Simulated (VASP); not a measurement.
# Au2S3 (P321) in VASP: single point with PBE

Aim: the single point of Au2S3 with PBE.

Program: VASP 6.6.1. These are calculated values, not measurements. Logs are shortened: lines on timing, memory, paths and dates and some standing lists are left out, and cuts for length are marked.

## (1) The cell of the first run

The structure is trigonal, space group P321 (No. 150). Conventional cell: a = 5.389 Å, b = 5.389 Å, c = 4.074 Å, α = 90.00°, β = 90.00°, γ = 120.00°. Within 3.1 Å of S (site symmetry 2) lie 2 S at 2.36 Å and 2 Au at 2.53 Å. Au (site symmetry 3) has 6 S at 2.53 to 3.31 Å and 3 Au at 3.31 Å within 3.4 Å.

The cell was built from a structure type or drawn by symmetry, and may not be a known phase.

## (2) Single point, PBE

Input file INCAR:

```
ALGO = Normal ; EDIFF = 1E-6
ENCUT = 500 ; GGA = PE
GGA_COMPAT = F ; ISIF = 2
ISMEAR = 0 ; LASPH = T
LCHARG = F ; LREAL = F
LWAVE = F ; NBANDS = 28
NELM = 120 ; PREC = Accurate
SIGMA = 0.15
```

Input file KPOINTS:

```
k-points
0
Gamma
  3 3 2
```

Input file POSCAR:

```
Au2S3
1.0
    5.3892447938      0.0000000000      0.0000000000
   -2.6946223969      4.6672228986      0.0000000000
    0.0000000000      0.0000000000      4.0742297409
S Au
3 2
Direct
    0.2523725703      0.2523725703      0.0000000000
    0.7476274297      0.0000000000      0.0000000000
    0.0000000000      0.7476274297      0.0000000000
    0.3333333333      0.6666666667      0.3630550232
    0.6666666667      0.3333333333      0.6369449768
```

Potentials or basis: VASP PAW PBE potentials, release 64 (S, Au).

Started as:

```
> cat potpaw_PBE.64/S/POTCAR potpaw_PBE.64/Au/POTCAR > POTCAR
> mpirun -np 1 vasp_std > vasp.out
```

OUTCAR:

```text
EDIFF = 1E-6
   ENCUT = 500
   GGA = PE
   ISIF = 2
   ISMEAR = 0
   LASPH = T
   LREAL = F
   NELM = 120
   PREC = Accurate

 ion  position               nearest neighbor table
   1  0.252  0.252  0.000-   3 2.36   2 2.36   4 2.53   5 2.53
   2  0.748  0.000  0.000-   1 2.36   3 2.36   5 2.53   4 2.53
   3  0.000  0.748  0.000-   1 2.36   2 2.36   4 2.53   5 2.53
   4  0.333  0.667  0.363-   3 2.53   2 2.53   1 2.53   5 3.31   5 3.31   5 3.31
   5  0.667  0.333  0.637-   2 2.53   3 2.53   1 2.53   4 3.31   4 3.31   4 3.31

  LATTYP: Found a hexagonal cell.
 ALAT       =     5.3892447938
 C/A-ratio  =     0.7559927034

  Lattice vectors:

 A1 = (   5.3892447938,   0.0000000000,   0.0000000000)
 A2 = (  -2.6946223969,   4.6672228986,   0.0000000000)
 A3 = (   0.0000000000,   0.0000000000,   4.0742297409)

Analysis of symmetry for initial positions (statically):
=====================================================================
 Subroutine PRICEL returns:
 Original cell was already a primitive cell.

 Routine SETGRP: Setting up the symmetry group for a
 hexagonal supercell.

 Subroutine GETGRP returns: Found  6 space group operations
 (whereof  6 operations were pure point group operations)
 out of a pool of 24 trial point group operations.

The static configuration has the point symmetry D_3 .

Analysis of symmetry for dynamics (positions and initial velocities):
=====================================================================
 Subroutine PRICEL returns:
 Original cell was already a primitive cell.

 Routine SETGRP: Setting up the symmetry group for a
 hexagonal supercell.

 Subroutine GETGRP returns: Found  6 space group operations
 (whereof  6 operations were pure point group operations)
 out of a pool of 24 trial point group operations.

The dynamic configuration has the point symmetry D_3 .

 Subroutine INISYM returns: Found  6 space group operations
 (whereof  6 operations are pure point group operations),
 and found     1 'primitive' translations

----------------------------------------------------------------------------------------

                                     Primitive cell

  volume of cell :     102.4783

  direct lattice vectors                    reciprocal lattice vectors
     5.389244794  0.000000000  0.000000000     0.185554755  0.107130088  0.000000000
    -2.694622397  4.667222899  0.000000000     0.000000000  0.214260176  0.000000000
     0.000000000  0.000000000  4.074229741     0.000000000  0.000000000  0.245445167

  length of vectors
     5.389244794  5.389244794  4.074229741     0.214260176  0.214260176  0.245445167

  position of ions in fractional coordinates (direct lattice)
     0.252372570  0.252372570  0.000000000
     0.747627430  0.000000000  0.000000000
     1.000000000  0.747627430  0.000000000
     0.333333333  0.666666667  0.363055023
     0.666666667  0.333333333  0.636944977

  ion indices of the primitive-cell ions
   primitive index   ion index
                 1           1
                 2           2
                 3           3
                 4           4
                 5           5

----------------------------------------------------------------------------------------

 KPOINTS: k-points

Automatic generation of k-mesh.
 Grid dimensions read from file:
 generate k-points for:    3    3    2

 Generating k-lattice:

  Cartesian coordinates                     Fractional coordinates (reciprocal lattice)
     0.061851585  0.035710029  0.000000000     0.333333333 -0.000000000  0.000000000
     0.000000000  0.071420059  0.000000000     0.000000000  0.333333333  0.000000000
     0.000000000  0.000000000  0.122722584     0.000000000  0.000000000  0.500000000

  Length of vectors
     0.071420059  0.071420059  0.122722584

  Shift w.r.t. Gamma in fractional coordinates (k-lattice)
     0.000000000  0.000000000  0.000000000

 Subroutine IBZKPT returns following result:
 ===========================================

 Found      6 irreducible k-points:

 Following reciprocal coordinates:
            Coordinates               Weight
  0.000000  0.000000  0.000000      1.000000
  0.333333  0.000000  0.000000      6.000000
  0.333333  0.333333  0.000000      2.000000
  0.000000  0.000000  0.500000      1.000000
  0.333333  0.000000  0.500000      6.000000
  0.333333  0.333333  0.500000      2.000000
   k-points           NKPTS =      6   k-points in BZ     NKDIM =      6   number of bands    NBANDS=     28
   number of dos      NEDOS =    301   number of ions     NIONS =      5
   total plane-waves  NPLWV =  48000
   dimension x,y,z NGX =    40 NGY =   40 NGZ =   30
   dimension x,y,z NGXF=    80 NGYF=   80 NGZF=   60
   ions per type =               3   2
   NGX,Y,Z   is equivalent  to a cutoff of  12.34, 12.34, 12.24 a.u.
   NGXF,Y,Z  is equivalent  to a cutoff of  24.68, 24.68, 24.48 a.u.
 SYSTEM =  unknown system
   PREC   = accura    normal or accurate (medium, high low for compatibility)
   ISTART =      0    job   : 0-new  1-cont  2-samecut
   ICHARG =      2    charge: 1-file 2-atom 10-const
   ISPIN  =      1    spin polarized calculation?
   LNONCOLLINEAR =      F non collinear calculations
   LSORBIT =      F    spin-orbit coupling
   LASPH  =      T    aspherical Exc in radial PAW
   ENCUT  =  500.0 eV  36.75 Ry    6.06 a.u.   9.83  9.83  7.43*2*pi/ulx,y,z
   NELM   =    120;   NELMIN=  2; NELMDL= -5     # of ELM steps
   EDIFF  = 0.1E-05   stopping-criterion for ELM
   LREAL  =      F    real-space projection
   EDIFFG = 0.1E-04   stopping-criterion for IOM
   NSW    =      0    number of steps for IOM
   IBRION =     -1    ionic relax: 0-MD 1-quasi-New 2-CG
   NFREE  =      0    steps in history (QN), initial steepest desc. (CG)
   ISIF   =      2    stress and relaxation
   ISYM   =      2    0-nonsym 1-usesym 2-fastsym
   POTIM  = 0.5000    time-step for ionic-motion
   TEBEG  =    0.0;   TEEND  =   0.0 temperature during run
   PSTRESS=    0.0 pullay stress
   NELECT =      40.0000    total number of electrons
   NUPDOWN=      -1.0000    fix difference up-down
   EMIN   =  10.00;   EMAX   =-10.00  energy-range for DOS
   EFERMI =   0.00;   METHOD = LEGACY
   ISMEAR =     0;   SIGMA  =   0.15  broadening in eV -4-tet -1-fermi 0-gaus
   EFERMI_NEDOS =   21; number of points for ismear=-14 and -15
   IALGO  =     38    algorithm
   IMIX   =      4    mixing-type and parameters
     AMIX     =   0.40;   BMIX     =  1.00
     AMIX_MAG =   1.60;   BMIX_MAG =  1.00
  volume/ion in A,a.u.               =      20.50       138.31
  Fermi-wavevector in a.u.,A,eV,Ry     =   1.196421  2.260909 19.475708  1.431424
  Thomas-Fermi vector in A             =   2.332362
   LORBIT       =      0    0 simple, 1 ext, 2 COOP (PROOUT), +10 PAW based schemes
   GGA     = PE    functional components
   LHFCALC =     F    Hartree Fock is set to
   AEXX    =    0.0000 exact exchange contribution
   IVDW    =     0    specifies the selected vdW correction
   LEPSILON=     F    determine dielectric tensor
   LRPA    =     F    only Hartree local field effects (RPA)
 non-spin polarized calculation
 Gauss-broadening in eV      SIGMA  =   0.15
  energy-cutoff  :      500.00
  volume of cell :      102.48
 maximum number of plane-waves:      2616
 NGX is ok and might be reduce to    40
   NGX = 19   NGY = 19   NGZ = 15

 number of electron      40.0000001 magnetization

 Free energy of the ion-electron system (eV)
  ---------------------------------------------------
  ext. energy  EPLUGINS =         0.00000000
  ---------------------------------------------------
  free energy    TOTEN  =       -16.04719582 eV

  energy without entropy =      -16.02919503  energy(sigma->0) =      -16.03819542

 E-fermi :   5.5817     XC(G=0): -10.3386

 val. band max:        5.5531010666   @ k =   0.0000   0.0000   0.0000
 cond. band min:       5.9756878943   @ k =   0.3333   0.0000   0.0000
 fundamental gap:      0.4225868278
 Fermi energy:         5.5817199384

 k-point     1 :       0.0000    0.0000    0.0000
  band No.  band energies     occupation
      1     -10.1087      2.00000
      2      -6.4219      2.00000
      3      -6.4219      2.00000
      4      -1.7427      2.00000
      5      -0.1681      2.00000
      6      -0.1681      2.00000
[... 20 lines left out ...]
     27      12.5759      0.00000
     28      12.5759      0.00000

 k-point     2 :       0.3333    0.0000    0.0000
  band No.  band energies     occupation
      1      -9.8572      2.00000
      2      -7.0170      2.00000
      3      -6.5712      2.00000
      4      -1.3100      2.00000
      5      -0.3952      2.00000
      6       0.2366      2.00000
[... 20 lines left out ...]
     27      12.4680      0.00000
     28      13.3905      0.00000

 k-point     3 :       0.3333    0.3333    0.0000
  band No.  band energies     occupation
      1      -9.7068      2.00000
      2      -6.9998      2.00000
      3      -6.9998      2.00000
      4      -0.6037      2.00000
      5      -0.3330      2.00000
      6      -0.3330      2.00000
[... 20 lines left out ...]
     27      12.7206      0.00000
     28      12.7206      0.00000

 k-point     4 :       0.0000    0.0000    0.5000
  band No.  band energies     occupation
      1      -9.9056      2.00000
      2      -6.3553      2.00000
      3      -6.3553      2.00000
      4      -1.1892      2.00000
      5      -1.0236      2.00000
      6      -0.5176      2.00000
[... 20 lines left out ...]
     27      12.1715      0.00000
     28      13.6041      0.00000

 k-point     5 :       0.3333    0.0000    0.5000
  band No.  band energies     occupation
      1      -9.7233      2.00000
      2      -6.7921      2.00000
      3      -6.4908      2.00000
      4      -1.1080      2.00000
      5      -0.5637      2.00000
      6      -0.0976      2.00000
[... 20 lines left out ...]
     27      12.7908      0.00000
     28      13.3475      0.00000

 k-point     6 :       0.3333    0.3333    0.5000
  band No.  band energies     occupation
      1      -9.6165      2.00000
      2      -6.8000      2.00000
      3      -6.8000      2.00000
      4      -0.7810      2.00000
      5      -0.0701      2.00000
      6       0.1272      2.00000
[... 20 lines left out ...]
     27      12.9866      0.00000
     28      12.9866      0.00000

------------------------ aborting loop because EDIFF is reached ----------------------------------------

  FORCE on cell =-STRESS in cart. coord.  units (eV):
  Direction    XX          YY          ZZ          XY          YZ          ZX
  --------------------------------------------------------------------------------------
  -------------------------------------------------------------------------------------
  Total       -0.0203810     -0.0203810      0.1191966     -0.0000000     -0.0000000      0.0000000
  in kB       -0.3186430     -0.3186430      1.8635557     -0.0000000     -0.0000000      0.0000000
  external PRESSURE =       0.4087566 kB  Pullay stress =       0.0000000 kB

 VOLUME and BASIS-vectors are now :
 -----------------------------------------------------------------------------
  energy-cutoff  :      500.00
  volume of cell :      102.48
      direct lattice vectors                 reciprocal lattice vectors
     5.389244794  0.000000000  0.000000000     0.185554755  0.107130088  0.000000000
    -2.694622397  4.667222899  0.000000000     0.000000000  0.214260176  0.000000000
     0.000000000  0.000000000  4.074229741     0.000000000  0.000000000  0.245445167

 POSITION                                       TOTAL-FORCE (eV/Angst)
 -----------------------------------------------------------------------------------
      0.68005      1.17788      0.00000        -0.050782     -0.087957      0.000000
      4.02915      0.00000      0.00000         0.101563      0.000000      0.000000
     -2.01457      3.48934      0.00000        -0.050782      0.087957      0.000000
     -0.00000      3.11148      1.47917         0.000000      0.000000     -0.032634
      2.69462      1.55574      2.59506         0.000000      0.000000      0.032634
 -----------------------------------------------------------------------------------
    total drift:                               -0.000000     -0.000000      0.000000

  FREE ENERGIE OF THE ION-ELECTRON SYSTEM (eV)
  ---------------------------------------------------
  free  energy   TOTEN  =       -16.0471958190 eV

  energy  without entropy=      -16.0291950272  energy(sigma->0) =      -16.03819542
```

Run time: 17 s. Hardware: 1 thread of Intel Xeon Platinum 8488C (Sapphire Rapids), shared host; peak memory 0.21 GiB.

What came out:

- Free energy: -16.0472 eV
- Pressure: 0.0 GPa
- Largest force: 0.102 eV/Å
- Band gap on the k mesh: zero (bands 20 and 21 overlap by 1.29 eV)

Forces in eV/Å, atoms in the order of the input:
```
S   -0.051 -0.088  0.000
S    0.102  0.000  0.000
S   -0.051  0.088  0.000
Au   0.000  0.000 -0.033
Au   0.000  0.000  0.033
```

Stress tensor (GPa, compression positive):
```
-0.03  0.00  0.00
 0.00 -0.03  0.00
 0.00  0.00  0.19
```

Levels at points of the mesh, in eV from the Fermi level:
| k point | band 17 | band 18 | band 19 | band 20 | band 21 | band 22 | band 23 | band 24 |
| --- | --- | --- | --- | --- | --- | --- | --- | --- |
| (0.00, 0.00, 0.00) | -2.66 | -1.10 | -0.17 | -0.17 | -0.03 | 2.49 | 2.49 | 5.75 |
| (0.00, 0.00, 0.50) | -1.54 | -1.54 | -0.73 | -0.73 | 0.79 | 2.30 | 2.30 | 2.36 |

Caveat: the k points lie up to 0.77 Å⁻¹ apart, too coarse for converged energies and pressures of a metal; spin-orbit coupling is left out, which moves the levels of the heavy elements.
